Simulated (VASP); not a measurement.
# Ba17O16 (a cell with a defect) in VASP: relaxation of the atoms with PBE

Aim: the relaxation of the atoms of Ba17O16 (a cell with a defect) with PBE.

All numbers are computed with VASP 6.6.1; they aren't measurements. Logs are shortened: lines on timing, memory, paths and dates and some standing lists are left out, and cuts for length are marked.

**1. The cell of the first run**

The cell holds a defect, 33 atoms: a = 9.654 Å, b = 9.654 Å, c = 9.654 Å, α = 109.47°, β = 109.47°, γ = 109.47°.

**2. Relaxation of the atoms, PBE (with an interstitial atom)**

Input file INCAR:

```
  ALGO = Normal
  EDIFF = 1E-6
  EDIFFG = -0.025
  ENCUT = 520
  GGA = PE
  IBRION = 2
  ISIF = 2
  ISMEAR = 0
  KPAR = 2
  LASPH = True
  LCHARG = False
  LREAL = Auto
  LWAVE = False
  NELM = 60
  NSW = 65
  PREC = Accurate
  SIGMA = 0.01
```

Input file KPOINTS:

```
Automatic mesh
0
Gamma
  2 2 2
  0.5 0.5 0.5
```

Input file POSCAR:

```
Ba17O16
1.0
    5.5739975724      5.5739975724      5.5739975724
   -5.5739975724      5.5739975724     -5.5739975724
   -5.5739975724     -5.5739975724      5.5739975724
Ba O
17 16
Direct
    0.5000000000      0.7500000000      0.7500000000
    0.5000000000      0.5000000000      0.0000000000
    0.7500000000      0.5000000000      0.7500000000
    0.5000000000      0.2500000000      0.2500000000
    0.7500000000      0.2500000000      0.0000000000
    0.0000000000      0.2500000000      0.7500000000
    0.5000000000      0.0000000000      0.5000000000
    0.7500000000      0.0000000000      0.2500000000
    0.0000000000      0.0000000000      0.0000000000
    0.2500000000      0.0000000000      0.7500000000
    0.7500000000      0.7500000000      0.5000000000
    0.0000000000      0.7500000000      0.2500000000
    0.2500000000      0.7500000000      0.0000000000
    0.0000000000      0.5000000000      0.5000000000
    0.2500000000      0.5000000000      0.2500000000
    0.2500000000      0.2500000000      0.5000000000
    0.2500000000      0.0000000000      0.0000000000
    0.5000000000      0.0000000000      0.0000000000
    0.5000000000      0.7500000000      0.2500000000
    0.7500000000      0.7500000000      0.0000000000
    0.5000000000      0.5000000000      0.5000000000
    0.7500000000      0.5000000000      0.2500000000
    0.0000000000      0.5000000000      0.0000000000
    0.5000000000      0.2500000000      0.7500000000
    0.7500000000      0.2500000000      0.5000000000
    0.0000000000      0.2500000000      0.2500000000
    0.2500000000      0.2500000000      0.0000000000
    0.7500000000      0.0000000000      0.7500000000
    0.0000000000      0.0000000000      0.5000000000
    0.2500000000      0.0000000000      0.2500000000
    0.0000000000      0.7500000000      0.7500000000
    0.2500000000      0.7500000000      0.5000000000
    0.2500000000      0.5000000000      0.7500000000
```

Potentials or basis: VASP PAW PBE potentials, release 64 (Ba_sv, O).

On the command line:

```console
$ cat potpaw_PBE.64/Ba_sv/POTCAR potpaw_PBE.64/O/POTCAR > POTCAR
$ mpirun -np 4 vasp_std > vasp.out
```

OUTCAR:

```text
EDIFF = 1E-6
   EDIFFG = -0.025
   ENCUT = 520
   GGA = PE
   IBRION = 2
   ISIF = 2
   ISMEAR = 0
   LASPH = True
   LREAL = Auto
   NELM = 60
   NSW = 65
   PREC = Accurate

 ion  position               nearest neighbor table
   1  0.500  0.750  0.750-  18 2.79  20 2.79  21 2.79  28 2.79  32 2.79  33 2.79  10 3.94  11 3.94
                            13 3.94   2 3.94   3 3.94   5 3.94   7 3.94   8 3.94   9 3.94  15 3.94
   2  0.500  0.500  0.000-  19 2.79  20 2.79  22 2.79  24 2.79  27 2.79  33 2.79  12 3.94  13 3.94
                            15 3.94   1 3.94   3 3.94   4 3.94   5 3.94   8 3.94  11 3.94  16 3.94
   3  0.750  0.500  0.750-  20 2.79  21 2.79  23 2.79  24 2.79  25 2.79  31 2.79  12 3.94  13 3.94
                            14 3.94   1 3.94   2 3.94   5 3.94   6 3.94   9 3.94  11 3.94   4 3.94
   4  0.500  0.250  0.250-  17 2.41  18 2.79  21 2.79  22 2.79  25 2.79  27 2.79  30 2.79  15 3.94
                            16 3.94   2 3.94   3 3.94   5 3.94   7 3.94   8 3.94  11 3.94  14 3.94
   5  0.750  0.250  0.000-  18 2.79  22 2.79  23 2.79  24 2.79  26 2.79  28 2.79  12 3.94  14 3.94
                            15 3.94   2 3.94   3 3.94   4 3.94   6 3.94   8 3.94   9 3.94   7 3.94
   6  0.000  0.250  0.750-  23 2.79  25 2.79  27 2.79  28 2.79  29 2.79  33 2.79  14 3.94  15 3.94
                            16 3.94   2 3.94   3 3.94   5 3.94   9 3.94  10 3.94  13 3.94   8 3.94
   7  0.500  0.000  0.500-  19 2.79  24 2.79  25 2.79  28 2.79  30 2.79  32 2.79  10 3.94  11 3.94
                            16 3.94   1 3.94   3 3.94   4 3.94   5 3.94   6 3.94   8 3.94  13 3.94
   8  0.750  0.000  0.250-  18 2.79  19 2.79  20 2.79  25 2.79  26 2.79  29 2.79  12 3.94  14 3.94
                            16 3.94   4 3.94   5 3.94   6 3.94   7 3.94   9 3.94  11 3.94   1 3.94
   9  0.000  0.000  0.000-  17 2.41  20 2.79  26 2.79  27 2.79  28 2.79  30 2.79  31 2.79  15 3.94
[... 19 lines left out ...]
  20  0.750  0.750  0.000-   1 2.79   2 2.79   3 2.79   8 2.79   9 2.79  12 2.79
  21  0.500  0.500  0.500-   1 2.79   3 2.79   4 2.79  11 2.79  15 2.79  16 2.79
  22  0.750  0.500  0.250-   2 2.79   4 2.79   5 2.79  11 2.79  12 2.79  14 2.79
  23  0.000  0.500  0.000-   3 2.79   5 2.79   6 2.79  12 2.79  13 2.79  15 2.79
  24  0.500  0.250  0.750-   2 2.79   3 2.79   5 2.79   7 2.79  10 2.79  16 2.79
  25  0.750  0.250  0.500-   3 2.79   4 2.79   6 2.79   7 2.79   8 2.79  14 2.79
  26  0.000  0.250  0.250-   5 2.79   8 2.79   9 2.79  14 2.79  15 2.79  16 2.79
  27  0.250  0.250  0.000-  17 2.41   4 2.79   6 2.79   9 2.79  10 2.79  15 2.79   2 2.79
  28  0.750  0.000  0.750-   1 2.79   5 2.79   6 2.79   7 2.79   9 2.79  11 2.79
  29  0.000  0.000  0.500-   6 2.79   8 2.79  10 2.79  11 2.79  12 2.79  16 2.79
  30  0.250  0.000  0.250-  17 2.41   7 2.79   9 2.79  12 2.79  13 2.79  16 2.79   4 2.79
  31  0.000  0.750  0.750-  17 2.41   9 2.79  10 2.79  11 2.79  13 2.79  14 2.79   3 2.79
  32  0.250  0.750  0.500-   1 2.79   7 2.79  10 2.79  12 2.79  14 2.79  15 2.79
  33  0.250  0.500  0.750-   1 2.79   2 2.79   6 2.79  13 2.79  14 2.79  16 2.79

  LATTYP: Found a body centered cubic cell.
 ALAT       =    11.1479951448

  Lattice vectors:

 A1 = (   5.5739975724,   5.5739975724,   5.5739975724)
 A2 = (  -5.5739975724,   5.5739975724,  -5.5739975724)
 A3 = (  -5.5739975724,  -5.5739975724,   5.5739975724)

Analysis of symmetry for initial positions (statically):
=====================================================================
 Subroutine PRICEL returns:
 Original cell was already a primitive cell.

 Routine SETGRP: Setting up the symmetry group for a
 body centered cubic supercell.

 Subroutine GETGRP returns: Found 24 space group operations
 (whereof  6 operations were pure point group operations)
 out of a pool of 48 trial point group operations.

The static configuration has the point symmetry C_3v.
 The point group associated with its full space group is T_d .

Analysis of symmetry for dynamics (positions and initial velocities):
=====================================================================
 Subroutine PRICEL returns:
 Original cell was already a primitive cell.

 Routine SETGRP: Setting up the symmetry group for a
 body centered cubic supercell.

 Subroutine GETGRP returns: Found 24 space group operations
 (whereof  6 operations were pure point group operations)
 out of a pool of 48 trial point group operations.

The dynamic configuration has the point symmetry C_3v.
 The point group associated with its full space group is T_d .

 Subroutine INISYM returns: Found 24 space group operations
 (whereof  6 operations are pure point group operations),
 and found     1 'primitive' translations

----------------------------------------------------------------------------------------

                                     Primitive cell

  volume of cell :     692.7241

  direct lattice vectors                    reciprocal lattice vectors
     5.573997572  5.573997572  5.573997572     0.000000000  0.089702228  0.089702228
    -5.573997572  5.573997572 -5.573997572    -0.089702228  0.089702228  0.000000000
    -5.573997572 -5.573997572  5.573997572    -0.089702228  0.000000000  0.089702228

  length of vectors
     9.654446997  9.654446997  9.654446997     0.126858107  0.126858107  0.126858107

  position of ions in fractional coordinates (direct lattice)
[... 98 lines left out ...]
  0.250000  0.250000  0.250000      2.000000
 -0.250000  0.250000  0.250000      6.000000
   k-points           NKPTS =      2   k-points in BZ     NKDIM =      2   number of bands    NBANDS=    160
   number of dos      NEDOS =    301   number of ions     NIONS =     33
   total plane-waves  NPLWV = 373248
   dimension x,y,z NGX =    72 NGY =   72 NGZ =   72
   dimension x,y,z NGXF=   144 NGYF=  144 NGZF=  144
   ions per type =              17  16
   NGX,Y,Z   is equivalent  to a cutoff of  12.40, 12.40, 12.40 a.u.
   NGXF,Y,Z  is equivalent  to a cutoff of  24.80, 24.80, 24.80 a.u.
 SYSTEM =  unknown system
   PREC   = accura    normal or accurate (medium, high low for compatibility)
   ISTART =      0    job   : 0-new  1-cont  2-samecut
   ICHARG =      2    charge: 1-file 2-atom 10-const
   ISPIN  =      1    spin polarized calculation?
   LNONCOLLINEAR =      F non collinear calculations
   LSORBIT =      F    spin-orbit coupling
   LASPH  =      T    aspherical Exc in radial PAW
   ENCUT  =  520.0 eV  38.22 Ry    6.18 a.u.  17.95 17.95 17.95*2*pi/ulx,y,z
   NELM   =     60;   NELMIN=  2; NELMDL= -5     # of ELM steps
   EDIFF  = 0.1E-05   stopping-criterion for ELM
   LREAL  =      T    real-space projection
   EDIFFG = -.3E-01   stopping-criterion for IOM
   NSW    =     65    number of steps for IOM
   IBRION =      2    ionic relax: 0-MD 1-quasi-New 2-CG
   NFREE  =      1    steps in history (QN), initial steepest desc. (CG)
   ISIF   =      2    stress and relaxation
   ISYM   =      2    0-nonsym 1-usesym 2-fastsym
   POTIM  = 0.5000    time-step for ionic-motion
   TEBEG  =    0.0;   TEEND  =   0.0 temperature during run
   PSTRESS=    0.0 pullay stress
   NELECT =     266.0000    total number of electrons
   NUPDOWN=      -1.0000    fix difference up-down
   EMIN   =  10.00;   EMAX   =-10.00  energy-range for DOS
   EFERMI =   0.00;   METHOD = LEGACY
   ISMEAR =     0;   SIGMA  =   0.01  broadening in eV -4-tet -1-fermi 0-gaus
   EFERMI_NEDOS =   21; number of points for ismear=-14 and -15
   IALGO  =     38    algorithm
   IMIX   =      4    mixing-type and parameters
     AMIX     =   0.40;   BMIX     =  1.00
     AMIX_MAG =   1.60;   BMIX_MAG =  1.00
  volume/ion in A,a.u.               =      20.99       141.66
  Fermi-wavevector in a.u.,A,eV,Ry     =   1.189913  2.248610 19.264399  1.415893
  Thomas-Fermi vector in A             =   2.326010
   LORBIT       =      0    0 simple, 1 ext, 2 COOP (PROOUT), +10 PAW based schemes
   GGA     = PE    functional components
   LHFCALC =     F    Hartree Fock is set to
   AEXX    =    0.0000 exact exchange contribution
   IVDW    =     0    specifies the selected vdW correction
   LEPSILON=     F    determine dielectric tensor
   LRPA    =     F    only Hartree local field effects (RPA)
 conjugate gradient relaxation of ions
 non-spin polarized calculation
 Gauss-broadening in eV      SIGMA  =   0.01
  energy-cutoff  :      520.00
  volume of cell :      692.72
 maximum number of plane-waves:     18720
   NGX = 35   NGY = 35   NGZ = 35

--------------------------------------- Ionic step        1  -------------------------------------------

 number of electron     266.0000063 magnetization

 Free energy of the ion-electron system (eV)
  ---------------------------------------------------
  ext. energy  EPLUGINS =         0.00000000
  ---------------------------------------------------
  free energy    TOTEN  =      -172.67631026 eV

  energy without entropy =     -172.67245370  energy(sigma->0) =     -172.67438198

------------------------ aborting loop because EDIFF is reached ----------------------------------------

  FORCE on cell =-STRESS in cart. coord.  units (eV):
  Direction    XX          YY          ZZ          XY          YZ          ZX
  --------------------------------------------------------------------------------------
  -------------------------------------------------------------------------------------
  Total       52.6363410     52.6363410     52.6363410     -0.0000000      0.0000000     -0.0000000
  in kB      121.7407456    121.7407456    121.7407456     -0.0000000      0.0000000     -0.0000000
  external PRESSURE =     121.7407456 kB  Pullay stress =       0.0000000 kB
[... 182 lines left out ...]
  FREE ENERGIE OF THE ION-ELECTRON SYSTEM (eV)
  ---------------------------------------------------
  free  energy   TOTEN  =      -184.9939061219 eV

  energy  without entropy=     -184.9900472710  energy(sigma->0) =     -184.99197670

[... ionic steps 4 to 12 ...]

--------------------------------------- Ionic step       13  -------------------------------------------

 number of electron     266.0000015 magnetization

------------------------ aborting loop because EDIFF is reached ----------------------------------------
[... 129 lines left out ...]
--------------------------------------- Ionic step       15  -------------------------------------------

 number of electron     266.0000014 magnetization

 Free energy of the ion-electron system (eV)
  ---------------------------------------------------
  ext. energy  EPLUGINS =         0.00000000
  ---------------------------------------------------
  free energy    TOTEN  =      -185.87175683 eV

  energy without entropy =     -185.86790027  energy(sigma->0) =     -185.86982855

 E-fermi :   4.5741     XC(G=0):  -9.7762

 val. band max:        4.2593167545   @ k =  -0.2500   0.2500   0.2500
 cond. band min:       4.5771245219   @ k =  -0.2500   0.2500   0.2500
 fundamental gap:      0.3178077674
 Fermi energy:         4.5740788199

 k-point     1 :       0.2500    0.2500    0.2500
  band No.  band energies     occupation
      1     -24.3907      2.00000
      2     -24.0462      2.00000
      3     -24.0462      2.00000
      4     -24.0462      2.00000
      5     -23.6418      2.00000
      6     -23.6037      2.00000
[... 137 lines left out ...]
    144       5.8061      0.00000
    145       6.2251      0.00000

 k-point     2 :      -0.2500    0.2500    0.2500
  band No.  band energies     occupation
      1     -24.3924      2.00000
      2     -24.0475      2.00000
      3     -24.0427      2.00000
      4     -24.0427      2.00000
      5     -23.6831      2.00000
      6     -23.5939      2.00000
[... 137 lines left out ...]
    144       6.1903      0.00000
    145       6.3337      0.00000
 [bands above 145 left out]

------------------------ aborting loop because EDIFF is reached ----------------------------------------

  FORCE on cell =-STRESS in cart. coord.  units (eV):
  Direction    XX          YY          ZZ          XY          YZ          ZX
  --------------------------------------------------------------------------------------
  -------------------------------------------------------------------------------------
  Total       23.2312030     23.2312030     23.2312030      0.0000000     -0.0000000     -0.0000000
  in kB       53.7306341     53.7306341     53.7306341      0.0000000     -0.0000000     -0.0000000
  external PRESSURE =      53.7306341 kB  Pullay stress =       0.0000000 kB
[... 48 lines left out ...]
  FREE ENERGIE OF THE ION-ELECTRON SYSTEM (eV)
  ---------------------------------------------------
  free  energy   TOTEN  =      -185.8717568306 eV

  energy  without entropy=     -185.8679002726  energy(sigma->0) =     -185.86982855

 reached required accuracy - stopping structural energy minimisation
```

It took 25 min on 4 MPI ranks of Intel Xeon Platinum 8259CL at 2.50GHz (Skylake/Cascade Lake), shared host; peak memory 0.58 GiB.

What came out:

* Free energy: -185.8718 eV
* Energy gained by relaxing: 399.9 meV/atom
* Ionic steps: 15
* Pressure after relaxing: 5.4 GPa
* Largest force after relaxing: 0.013 eV/Å
* Band gap on the k mesh: zero (bands 133 and 134 overlap by 0.57 eV)

Forces in eV/Å, atoms in the order of the input:
```
Ba  -0.004  0.001  0.001
Ba  -0.001 -0.004 -0.001
Ba   0.001  0.004 -0.001
Ba  -0.008  0.008  0.008
Ba   0.001 -0.004  0.001
Ba  -0.001  0.001  0.004
Ba  -0.001 -0.001 -0.004
Ba   0.001  0.001 -0.004
Ba  -0.008 -0.008 -0.008
Ba   0.008  0.008 -0.008
Ba   0.001 -0.001  0.004
Ba  -0.001  0.004  0.001
Ba   0.008 -0.008  0.008
Ba  -0.004 -0.001 -0.001
Ba   0.004  0.001 -0.001
Ba   0.004 -0.001  0.001
Ba   0.000  0.000  0.000
O   -0.005 -0.005 -0.005
O   -0.001  0.001 -0.005
O    0.001  0.005  0.001
O    0.005 -0.001 -0.001
O    0.001 -0.005 -0.001
O   -0.001  0.005 -0.001
O   -0.001 -0.005  0.001
O    0.001 -0.001 -0.005
O    0.005  0.001  0.001
O    0.005 -0.005  0.005
O    0.001  0.001  0.005
O   -0.001 -0.001  0.005
O    0.005  0.005 -0.005
O   -0.005  0.005  0.005
O   -0.005 -0.001  0.001
O   -0.005  0.001 -0.001
```

Step by step:
```csv
step,energy change (eV),largest force (eV/Å),pressure (GPa)
1,0.0000,14.4908,12.17
2,-11.8572,1.6671,6.56
3,-12.3176,0.6561,6.07
4,-12.3436,0.7035,6.13
5,-12.7208,0.4707,5.85
6,-13.0184,0.4279,5.60
7,-13.0356,0.5149,5.56
8,-13.1197,0.2010,5.52
9,-13.1497,0.1170,5.50
10,-13.1671,0.0902,5.47
11,-13.1862,0.0643,5.39
12,-13.1870,0.0665,5.37
13,-13.1937,0.0406,5.39
14,-13.1942,0.0591,5.39
15,-13.1954,0.0130,5.37
```

Final structure:
```
Ba O
1.0
     5.57400    5.57400    5.57400
    -5.57400    5.57400   -5.57400
    -5.57400   -5.57400    5.57400
Ba O
17 16
Direct
  0.48485 0.74496 0.74496
  0.50504 0.48990 0.00000
  0.76010 0.51010 0.76515
  0.56619 0.31619 0.31619
  0.73990 0.25504 0.00000
  0.99496 0.23485 0.74496
  0.50504 0.00000 0.48990
  0.73990 0.00000 0.25504
  0.93381 0.00000 0.00000
  0.25000 0.00000 0.68381
  0.76010 0.76515 0.51010
  0.99496 0.74496 0.23485
  0.25000 0.68381 0.00000
  0.01515 0.51010 0.51010
  0.25000 0.48990 0.25504
  0.25000 0.25504 0.48990
  0.25000 0.00000 0.00000
  0.51002 0.00000 0.00000
  0.50299 0.73906 0.25299
  0.73608 0.74701 0.00000
  0.51094 0.51392 0.51392
  0.76392 0.51392 0.26094
  0.99701 0.48608 0.00000
  0.50299 0.25299 0.73906
  0.76392 0.26094 0.51392
  0.98906 0.25299 0.25299
  0.25000 0.26002 0.00000
  0.73608 0.00000 0.74701
  0.99701 0.00000 0.48608
  0.25000 0.00000 0.26002
  0.98998 0.73998 0.73998
  0.25000 0.74701 0.48608
  0.25000 0.48608 0.74701
```

Caveat: the k points lie up to 0.40 Å⁻¹ apart, too coarse for converged energies and pressures of a metal; the cell differs from its parent crystal (with an interstitial atom); spin-orbit coupling is left out, which moves the levels of the heavy elements.

The gap in the log of VASP goes by the Fermi energy; the results here count the filled bands.